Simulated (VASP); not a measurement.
# C in VASP: single point with PBEsol

Aim: the single point of C with PBEsol.

Program: VASP 6.6.1. These are calculated values, not measurements. Logs are shortened: lines on timing, memory, paths and dates and some standing lists are left out, and cuts for length are marked.

**1. The cell of the first run**

The cell holds a sheet with vacuum, 2 atoms: a = 2.459 Å, b = 2.459 Å, c = 23.800 Å, α = 90.00°, β = 90.00°, γ = 120.00°.

**2. Single point, PBEsol**

INCAR

```
SYSTEM = C
  ALGO = Normal
  DIPOL = 0.5 0.5 0.294
  EDIFF = 1E-6
  ENCUT = 520
  GGA = PS
  GGA_COMPAT = .FALSE.
  IDIPOL = 3
  ISIF = 2
  ISMEAR = 0
  LASPH = .TRUE.
  LCHARG = .TRUE.
  LDIPOL = .TRUE.
  LELF = .TRUE.
  LREAL = .FALSE.
  LVACPOTAV = .TRUE.
  LVHAR = .TRUE.
  LWAVE = .FALSE.
  NBANDS = 11
  NELM = 120
  NELMDL = -8
  PREC = Accurate
  SIGMA = 0.03
```

KPOINTS

```
k-points
0
G
  18 18 1
  0 0 0
```

POSCAR

```
C
1.0
    2.4586883805      0.0000000000      0.0000000000
   -1.2293441903      2.1292865975      0.0000000000
    0.0000000000      0.0000000000     23.8000000000
C
2
Direct
    0.3333333333      0.6666666667      0.2941176471
    0.6666666667      0.3333333333      0.2941176471
```

Potentials or basis: VASP PAW PBE potentials, release 64 (C).

Started as:

```console
> cat potpaw_PBE.64/C/POTCAR > POTCAR
> mpirun -np 1 vasp_std > vasp.out
```

OUTCAR:

```text
SYSTEM = C
   EDIFF = 1E-6
   ENCUT = 520
   GGA = PS
   ISIF = 2
   ISMEAR = 0
   LASPH = .TRUE.
   LREAL = .FALSE.
   NELM = 120
   NELMDL = -8
   PREC = Accurate

 ion  position               nearest neighbor table
   1  0.333  0.667  0.294-   2 1.42   2 1.42   2 1.42
   2  0.667  0.333  0.294-   1 1.42   1 1.42   1 1.42

  LATTYP: Found a hexagonal cell.
 ALAT       =     2.4586883805
 C/A-ratio  =     9.6799578949

  Lattice vectors:

 A1 = (   2.4586883805,   0.0000000000,   0.0000000000)
 A2 = (  -1.2293441903,   2.1292865975,   0.0000000000)
 A3 = (   0.0000000000,   0.0000000000,  23.8000000000)

Analysis of symmetry for initial positions (statically):
=====================================================================
 Subroutine PRICEL returns:
 Original cell was already a primitive cell.

 Routine SETGRP: Setting up the symmetry group for a
 hexagonal supercell.

 Subroutine GETGRP returns: Found 24 space group operations
 (whereof 12 operations were pure point group operations)
 out of a pool of 24 trial point group operations.

The static configuration has the point symmetry C_6v.
 The point group associated with its full space group is D_6h.

Analysis of symmetry for dynamics (positions and initial velocities):
=====================================================================
 Subroutine PRICEL returns:
 Original cell was already a primitive cell.

 Routine SETGRP: Setting up the symmetry group for a
 hexagonal supercell.

 Subroutine GETGRP returns: Found 24 space group operations
 (whereof 12 operations were pure point group operations)
 out of a pool of 24 trial point group operations.

The dynamic configuration has the point symmetry C_6v.
 The point group associated with its full space group is D_6h.

 Subroutine INISYM returns: Found 24 space group operations
 (whereof 12 operations are pure point group operations),
 and found     1 'primitive' translations

----------------------------------------------------------------------------------------

                                     Primitive cell

  volume of cell :     124.5990

  direct lattice vectors                    reciprocal lattice vectors
     2.458688380  0.000000000  0.000000000     0.406720920  0.234820433  0.000000000
    -1.229344190  2.129286598  0.000000000     0.000000000  0.469640865  0.000000000
     0.000000000  0.000000000 23.800000000     0.000000000  0.000000000  0.042016807

  length of vectors
     2.458688380  2.458688381 23.800000000     0.469640865  0.469640865  0.042016807

  position of ions in fractional coordinates (direct lattice)
     0.333333333  0.666666667  0.294117647
     0.666666667  0.333333333  0.294117647

  ion indices of the primitive-cell ions
   primitive index   ion index
                 1           1
                 2           2

----------------------------------------------------------------------------------------

 KPOINTS: k-points

Automatic generation of k-mesh.
 Grid dimensions read from file:
 generate k-points for:   18   18    1

 Generating k-lattice:

  Cartesian coordinates                     Fractional coordinates (reciprocal lattice)
     0.022595607  0.013045580  0.000000000     0.055555556 -0.000000000  0.000000000
     0.000000000  0.026091159  0.000000000     0.000000000  0.055555556  0.000000000
     0.000000000  0.000000000  0.042016807     0.000000000  0.000000000  1.000000000

  Length of vectors
     0.026091159  0.026091159  0.042016807

  Shift w.r.t. Gamma in fractional coordinates (k-lattice)
     0.000000000  0.000000000  0.000000000

 Subroutine IBZKPT returns following result:
 ===========================================

 Found     37 irreducible k-points:

 Following reciprocal coordinates:
            Coordinates               Weight
  0.000000  0.000000  0.000000      1.000000
  0.055556  0.000000  0.000000      6.000000
  0.111111  0.000000  0.000000      6.000000
  0.166667  0.000000  0.000000      6.000000
  0.222222  0.000000  0.000000      6.000000
  0.277778  0.000000  0.000000      6.000000
[... 16 lines left out ...]
  0.333333  0.111111  0.000000     12.000000
  0.388889  0.111111  0.000000     12.000000
 [... further k-points ...]
   k-points           NKPTS =     37   k-points in BZ     NKDIM =     37   number of bands    NBANDS=     11
   number of dos      NEDOS =    301   number of ions     NIONS =      2
   total plane-waves  NPLWV =  58320
   dimension x,y,z NGX =    18 NGY =   18 NGZ =  180
   dimension x,y,z NGXF=    36 NGYF=   36 NGZF=  360
   ions per type =               2
   NGX,Y,Z   is equivalent  to a cutoff of  12.17, 12.17, 12.57 a.u.
   NGXF,Y,Z  is equivalent  to a cutoff of  24.34, 24.34, 25.15 a.u.
 SYSTEM =  C
   PREC   = accura    normal or accurate (medium, high low for compatibility)
   ISTART =      0    job   : 0-new  1-cont  2-samecut
   ICHARG =      2    charge: 1-file 2-atom 10-const
   ISPIN  =      1    spin polarized calculation?
   LNONCOLLINEAR =      F non collinear calculations
   LSORBIT =      F    spin-orbit coupling
   LASPH  =      T    aspherical Exc in radial PAW
   ENCUT  =  520.0 eV  38.22 Ry    6.18 a.u.   4.57  4.57 44.25*2*pi/ulx,y,z
   NELM   =    120;   NELMIN=  2; NELMDL= -8     # of ELM steps
   EDIFF  = 0.1E-05   stopping-criterion for ELM
   LREAL  =      F    real-space projection
   EDIFFG = 0.1E-04   stopping-criterion for IOM
   NSW    =      0    number of steps for IOM
   IBRION =     -1    ionic relax: 0-MD 1-quasi-New 2-CG
   NFREE  =      0    steps in history (QN), initial steepest desc. (CG)
   ISIF   =      2    stress and relaxation
   ISYM   =      2    0-nonsym 1-usesym 2-fastsym
   POTIM  = 0.5000    time-step for ionic-motion
   TEBEG  =    0.0;   TEEND  =   0.0 temperature during run
   PSTRESS=    0.0 pullay stress
   NELECT =       8.0000    total number of electrons
   NUPDOWN=      -1.0000    fix difference up-down
   EMIN   =  10.00;   EMAX   =-10.00  energy-range for DOS
   EFERMI =   0.00;   METHOD = LEGACY
   ISMEAR =     0;   SIGMA  =   0.03  broadening in eV -4-tet -1-fermi 0-gaus
   EFERMI_NEDOS =   21; number of points for ismear=-14 and -15
   IALGO  =     38    algorithm
   IMIX   =      4    mixing-type and parameters
     AMIX     =   0.40;   BMIX     =  1.00
     AMIX_MAG =   1.60;   BMIX_MAG =  1.00
  volume/ion in A,a.u.               =      62.30       420.42
  Fermi-wavevector in a.u.,A,eV,Ry     =   0.655541  1.238793  5.846889  0.429734
  Thomas-Fermi vector in A             =   1.726450
   LORBIT       =      0    0 simple, 1 ext, 2 COOP (PROOUT), +10 PAW based schemes
   GGA     = PS    functional components
   LHFCALC =     F    Hartree Fock is set to
   AEXX    =    0.0000 exact exchange contribution
   IVDW    =     0    specifies the selected vdW correction
   LEPSILON=     F    determine dielectric tensor
   LRPA    =     F    only Hartree local field effects (RPA)
 non-spin polarized calculation
 Gauss-broadening in eV      SIGMA  =   0.03
  energy-cutoff  :      520.00
  volume of cell :      124.60
 maximum number of plane-waves:      3406
   NGX =  9   NGY =  9   NGZ = 89

 dipolmoment           0.000000      0.000000     -0.000000 electrons x Angstroem

 number of electron       7.9999997 magnetization

 dipolmoment           0.000000      0.000000      0.000001 electrons x Angstroem

 Free energy of the ion-electron system (eV)
  ---------------------------------------------------
  ext. energy  EPLUGINS =         0.00000000
  ---------------------------------------------------
  free energy    TOTEN  =       -19.28209581 eV

  energy without entropy =      -19.28188685  energy(sigma->0) =      -19.28199133

 E-fermi :  -3.0345     XC(G=0):  -1.8186

 val. band max:       -3.0344752680   @ k =   0.3333   0.3333   0.0000
 cond. band min:      -3.0344752625   @ k =   0.3333   0.3333   0.0000
 fundamental gap:      0.0000000055
 Fermi energy:        -3.0344752652

 k-point     1 :       0.0000    0.0000    0.0000
  band No.  band energies     occupation
      1     -22.5901      2.00000
      2     -10.7433      2.00000
      3      -6.0373      2.00000
      4      -6.0373      2.00000
      5       0.3434      0.00000
      6       1.1225      0.00000
      7       1.3633      0.00000
      8       1.9680      0.00000
      9       2.2880      0.00000
     10       3.4195      0.00000
     11       3.8488      0.00000

 k-point     2 :       0.0556    0.0000    0.0000
  band No.  band energies     occupation
      1     -22.5167      2.00000
      2     -10.6553      2.00000
      3      -6.3359      2.00000
      4      -6.1966      2.00000
      5       0.4427      0.00000
      6       1.2236      0.00000
      7       1.4655      0.00000
      8       2.0695      0.00000
      9       2.3894      0.00000
     10       3.5204      0.00000
     11       3.9489      0.00000

 k-point     3 :       0.1111    0.0000    0.0000
  band No.  band energies     occupation
      1     -22.2970      2.00000
      2     -10.3922      2.00000
      3      -7.1564      2.00000
      4      -6.6191      2.00000
      5       0.7408      0.00000
      6       1.5267      0.00000
      7       1.7722      0.00000
      8       2.3740      0.00000
      9       2.6937      0.00000
     10       3.8229      0.00000
     11       4.2489      0.00000

 k-point     4 :       0.1667    0.0000    0.0000
  band No.  band energies     occupation
      1     -21.9318      2.00000
      2      -9.9572      2.00000
      3      -8.3356      2.00000
      4      -7.1866      2.00000
      5       1.2374      0.00000
      6       2.0310      0.00000
      7       2.2832      0.00000
      8       2.8810      0.00000
      9       3.2006      0.00000
     10       4.3256      0.00000
     11       4.7435      0.00000

 k-point     5 :       0.2222    0.0000    0.0000
  band No.  band energies     occupation
      1     -21.4232      2.00000
      2      -9.7167      2.00000
      3      -9.3566      2.00000
      4      -7.7889      2.00000
      5       1.9318      0.00000
      6       2.7331      0.00000
      7       2.9987      0.00000
      8       3.5874      0.00000
      9       3.9091      0.00000
     10       4.9447      0.00000
     11       5.1242      0.00000
[... 211 lines left out ...]
 k-point    21 :       0.2222    0.1111    0.0000
  band No.  band energies     occupation
      1     -20.5595      2.00000
      2     -11.1740      2.00000
      3      -9.1809      2.00000
      4      -8.3504      2.00000
      5       3.1218      0.00000
      6       3.1820      0.00000
      7       3.9517      0.00000
      8       4.2254      0.00000
      9       4.8063      0.00000
     10       5.1260      0.00000
     11       6.1073      0.00000

 k-point    22 :       0.2778    0.1111    0.0000
  band No.  band energies     occupation
      1     -19.7778      2.00000
      2     -12.5686      2.00000
      3      -9.6939      2.00000
      4      -7.4683      2.00000
      5       1.7248      0.00000
      6       4.2047      0.00000
      7       5.0425      0.00000
      8       5.3488      0.00000
      9       5.9143      0.00000
     10       5.9371      0.00000
     11       6.2646      0.00000

 k-point    23 :       0.3333    0.1111    0.0000
  band No.  band energies     occupation
      1     -18.8709      2.00000
      2     -13.9535      2.00000
      3     -10.0659      2.00000
      4      -6.5035      2.00000
      5       0.3013      0.00000
      6       5.4507      0.00000
      7       5.8218      0.00000
      8       6.3231      0.00000
      9       6.6795      0.00000
     10       7.2165      0.00000
     11       7.5657      0.00000

 k-point    24 :       0.3889    0.1111    0.0000
  band No.  band energies     occupation
      1     -17.8662      2.00000
      2     -15.2590      2.00000
      3     -10.2914      2.00000
      4      -5.5930      2.00000
      5      -0.9028      0.00000
      6       5.6702      0.00000
      7       6.9501      0.00000
      8       7.7557      0.00000
      9       8.2110      0.00000
     10       8.6934      0.00000
     11       9.0773      0.00000

 [... further k-points ...]

------------------------ aborting loop because EDIFF is reached ----------------------------------------

  FORCE on cell =-STRESS in cart. coord.  units (eV):
  Direction    XX          YY          ZZ          XY          YZ          ZX
  --------------------------------------------------------------------------------------
  -------------------------------------------------------------------------------------
  Total        0.1227339      0.1227339     -0.0103661     -0.0000000      0.0000000     -0.0000000
  in kB        1.5781940      1.5781940     -0.1332942     -0.0000000      0.0000000     -0.0000000
  external PRESSURE =       1.0076979 kB  Pullay stress =       0.0000000 kB

 VOLUME and BASIS-vectors are now :
 -----------------------------------------------------------------------------
  energy-cutoff  :      520.00
  volume of cell :      124.60
      direct lattice vectors                 reciprocal lattice vectors
     2.458688380  0.000000000  0.000000000     0.406720920  0.234820433  0.000000000
    -1.229344190  2.129286598  0.000000000     0.000000000  0.469640865  0.000000000
     0.000000000  0.000000000 23.800000000     0.000000000  0.000000000  0.042016807

 POSITION                                       TOTAL-FORCE (eV/Angst)
 -----------------------------------------------------------------------------------
     -0.00000      1.41952      7.00000        -0.000000     -0.000000      0.000000
      1.22934      0.70976      7.00000         0.000000      0.000000     -0.000000
 -----------------------------------------------------------------------------------
    total drift:                                0.000000      0.000000      0.000006

  FREE ENERGIE OF THE ION-ELECTRON SYSTEM (eV)
  ---------------------------------------------------
  free  energy   TOTEN  =       -19.2820958092 eV

  energy  without entropy=      -19.2818868501  energy(sigma->0) =      -19.28199133

 vacuum level on the upper side and lower side of the slab         1.271         1.271
```

It took 2.8 min on 1 thread of Intel Xeon (Emerald Rapids), shared host; peak memory 0.23 GiB.

What came out:

| Quantity | Value |
| --- | --- |
| Free energy | -19.2821 eV |
| Band gap on the k mesh | zero (filled and empty bands touch) |

Caveat: the PAW data sets were made with another functional, which shifts forces and pressure a little.
